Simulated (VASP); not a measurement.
# CrSeO in VASP: further runs, part 2 of 2

VASP 6.6.1. The steps go on from the part before.

## (4) Single point, r2SCAN

This run uses another cell than the first one.

POSCAR

```
CrSeO
1.0
    2.9179466030      0.0000000000      0.0000000000
   -1.4589733015      2.5270158851      0.0000000000
    0.0000000000      0.0000000000     29.6375219608
Cr O Se
1 1 1
Direct
    0.3333333333      0.6666666667      0.3118933579
    0.6666666667      0.3333333333      0.3447368702
    0.6666666667      0.3333333333      0.2543771104
```

INCAR.step1

```
PREC     = Accurate       # precision mode
ENCUT    = 520            # plane-wave cutoff, eV
ISMEAR   = -1             # smearing method
SIGMA    = 0.02           # smearing width, eV
LREAL    = F              # projectors in reciprocal space
LASPH    = T              # aspherical terms in the spheres
NELM     = 80             # most SCF steps
LDIPOL   = T            
IDIPOL   = 3            
DIPOL    = 0.5 0.5 0.304
NBANDS   = 19             # bands
GGA      = PE             # functional
ALGO     = Normal         # electronic algorithm
EDIFF    = 1E-4           # SCF threshold, eV
LWAVE    = T              # write WAVECAR
LCHARG   = F              # write CHGCAR
```

INCAR.step2

```
PREC     = Accurate       # precision mode
ENCUT    = 520            # plane-wave cutoff, eV
EDIFF    = 1E-6           # SCF threshold, eV
ISMEAR   = -1             # smearing method
SIGMA    = 0.02           # smearing width, eV
LREAL    = F              # projectors in reciprocal space
LASPH    = T              # aspherical terms in the spheres
NELM     = 80             # most SCF steps
ALGO     = Normal         # electronic algorithm
ISIF     = 2              # what is computed and relaxed
LWAVE    = F              # write WAVECAR
LCHARG   = F              # write CHGCAR
LDIPOL   = T            
IDIPOL   = 3            
DIPOL    = 0.5 0.5 0.304
METAGGA  = R2SCAN         # meta-GGA
LMIXTAU  = T            
NBANDS   = 19             # bands
ISTART   = 1
```

KPOINTS

```
Automatic mesh
0
Gamma
  12 12 1
```

Potentials or basis: VASP PAW PBE potentials, release 64 (Cr_pv, O, Se).

On the command line:

```console
cat potpaw_PBE.64/Cr_pv/POTCAR potpaw_PBE.64/O/POTCAR potpaw_PBE.64/Se/POTCAR > POTCAR
cp INCAR.step1 INCAR
mpirun -np 1 vasp_std > vasp.out
cp INCAR.step2 INCAR
mpirun -np 1 vasp_std > vasp.out
```

OUTCAR:

```text
PREC = Accurate
   ENCUT = 520
   EDIFF = 1E-6
   ISMEAR = -1
   LREAL = F
   LASPH = T
   NELM = 80
   ISIF = 2
   METAGGA = R2SCAN
   ISTART = 1

 ion  position               nearest neighbor table
   1  0.333  0.667  0.312-   2 1.95   2 1.95   2 1.95   3 2.40   3 2.40   3 2.40
   2  0.667  0.333  0.345-   1 1.95   1 1.95   1 1.95
   3  0.667  0.333  0.254-   1 2.40   1 2.40   1 2.40

  LATTYP: Found a hexagonal cell.
 ALAT       =     2.9179466030
 C/A-ratio  =    10.1569788598

  Lattice vectors:

 A1 = (   2.9179466030,   0.0000000000,   0.0000000000)
 A2 = (  -1.4589733015,   2.5270158851,   0.0000000000)
 A3 = (   0.0000000000,   0.0000000000,  29.6375219608)

Analysis of symmetry for initial positions (statically):
=====================================================================
 Subroutine PRICEL returns:
 Original cell was already a primitive cell.

 Routine SETGRP: Setting up the symmetry group for a
 hexagonal supercell.

 Subroutine GETGRP returns: Found  6 space group operations
 (whereof  6 operations were pure point group operations)
 out of a pool of 24 trial point group operations.

The static configuration has the point symmetry C_3v.

Analysis of symmetry for dynamics (positions and initial velocities):
=====================================================================
 Subroutine PRICEL returns:
 Original cell was already a primitive cell.

 Routine SETGRP: Setting up the symmetry group for a
 hexagonal supercell.

 Subroutine GETGRP returns: Found  6 space group operations
 (whereof  6 operations were pure point group operations)
 out of a pool of 24 trial point group operations.

The dynamic configuration has the point symmetry C_3v.

 Subroutine INISYM returns: Found  6 space group operations
 (whereof  6 operations are pure point group operations),
 and found     1 'primitive' translations

[... 112 lines left out ...]
  Fermi-wavevector in a.u.,A,eV,Ry     =   0.783976  1.481500  8.362394  0.614619
  Thomas-Fermi vector in A             =   1.888014
   LORBIT       =      0    0 simple, 1 ext, 2 COOP (PROOUT), +10 PAW based schemes
   METAGGA = R2SCAN    functional components
   LHFCALC =     F    Hartree Fock is set to
   AEXX    =    0.0000 exact exchange contribution
   IVDW    =     0    specifies the selected vdW correction
   LEPSILON=     F    determine dielectric tensor
   LRPA    =     F    only Hartree local field effects (RPA)
 non-spin polarized calculation
  energy-cutoff  :      520.00
  volume of cell :      218.54
 maximum number of plane-waves:      6003
 NGX is ok and might be reduce to    24
   NGX = 11   NGY = 11   NGZ =111

 number of electron      23.9999999 magnetization

 dipolmoment           0.000000      0.000000      0.110502 electrons x Angstroem

 Free energy of the ion-electron system (eV)
  ---------------------------------------------------
  ext. energy  EPLUGINS =         0.00000000
  ---------------------------------------------------
  free energy    TOTEN  =       -37.84241595 eV

  energy without entropy =      -37.83985124  energy(sigma->0) =      -37.84113359

 E-fermi :  -3.1764     XC(G=0):  -2.4445

 val. band max:       -3.2640824793   @ k =   0.3333   0.3333   0.0000
 cond. band min:      -3.1686076332   @ k =   0.3333   0.2500   0.0000
 fundamental gap:      0.0954748462
 Fermi energy:        -3.1764456562

 k-point     1 :       0.0000    0.0000    0.0000
  band No.  band energies     occupation
      1     -48.9777      2.00000
      2     -48.8133      2.00000
      3     -48.8133      2.00000
      4     -23.7322      2.00000
      5     -20.3521      2.00000
      6     -10.3439      2.00000
[... 395 lines left out ...]
      6     -10.0193      2.00000
[... 11 lines left out ...]
     18       3.9171      0.00000
     19       4.2698      0.00000

------------------------ aborting loop because EDIFF is reached ----------------------------------------

 vacuum level on the upper side and lower side of the slab       (xc-potential included)         1.322        -1.341

  FORCE on cell =-STRESS in cart. coord.  units (eV):
  Direction    XX          YY          ZZ          XY          YZ          ZX
  --------------------------------------------------------------------------------------
  -------------------------------------------------------------------------------------
  Total        0.1673485      0.1673485      0.1317701      0.0000000      0.0000000      0.0000000
  in kB        1.2268891      1.2268891      0.9660513      0.0000000      0.0000000      0.0000000
  external PRESSURE =       1.1399432 kB  Pullay stress =       0.0000000 kB

 VOLUME and BASIS-vectors are now :
 -----------------------------------------------------------------------------
  energy-cutoff  :      520.00
  volume of cell :      218.54
      direct lattice vectors                 reciprocal lattice vectors
     2.917946603  0.000000000  0.000000000     0.342706751  0.197861835  0.000000000
    -1.458973301  2.527015885  0.000000000     0.000000000  0.395723670  0.000000000
     0.000000000  0.000000000 29.637521961     0.000000000  0.000000000  0.033741013

 POSITION                                       TOTAL-FORCE (eV/Angst)
 -----------------------------------------------------------------------------------
     -0.00000      1.68468      9.24375         0.000000     -0.000000     -0.025403
      1.45897      0.84234     10.21715        -0.000000      0.000000      0.073544
      1.45897      0.84234      7.53911        -0.000000      0.000000     -0.048141
 -----------------------------------------------------------------------------------
    total drift:                               -0.000004      0.000002      0.003483

  FREE ENERGIE OF THE ION-ELECTRON SYSTEM (eV)
  ---------------------------------------------------
  free  energy   TOTEN  =       -37.8424159450 eV

  energy  without entropy=      -37.8398512363  energy(sigma->0) =      -37.84113359

 vacuum level on the upper side and lower side of the slab         3.561         0.848
```

It took 4.7 min on 1 thread of Intel Xeon 6975P-C (Granite Rapids), shared host; peak memory 0.43 GiB.

Results:

```
Free energy            : -37.8424 eV
Largest force          : 0.074 eV/Å
Band gap on the k mesh : zero (bands 12 and 13 overlap by 0.32 eV)
```

Forces in eV/Å, atoms in the order of the input:
```
Cr   0.000  0.000 -0.025
O    0.000  0.000  0.074
Se   0.000  0.000 -0.048
```

Levels at points of the mesh, in eV from the Fermi level:
```tsv
k point	band 8	band 9	band 10	band 11	band 12	band 13	band 14	band 15	band 16	band 17
(0.00, 0.00, 0.00)	-5.04	-4.14	-1.53	-1.53	0.23	1.71	1.71	2.20	3.13	3.13
(0.50, 0.00, 0.00)	-5.09	-4.85	-3.04	-1.93	-0.93	0.29	0.57	1.80	2.27	2.65
```

Caveat: the PAW data sets were made with another functional, which shifts forces and pressure a little; the run has no spin polarisation; semilocal functionals often make such compounds metallic where correlation or magnetic order opens a gap, which also shifts bond lengths. Spin polarisation is off, so any magnetic state and its effect on volume and gap are missing.
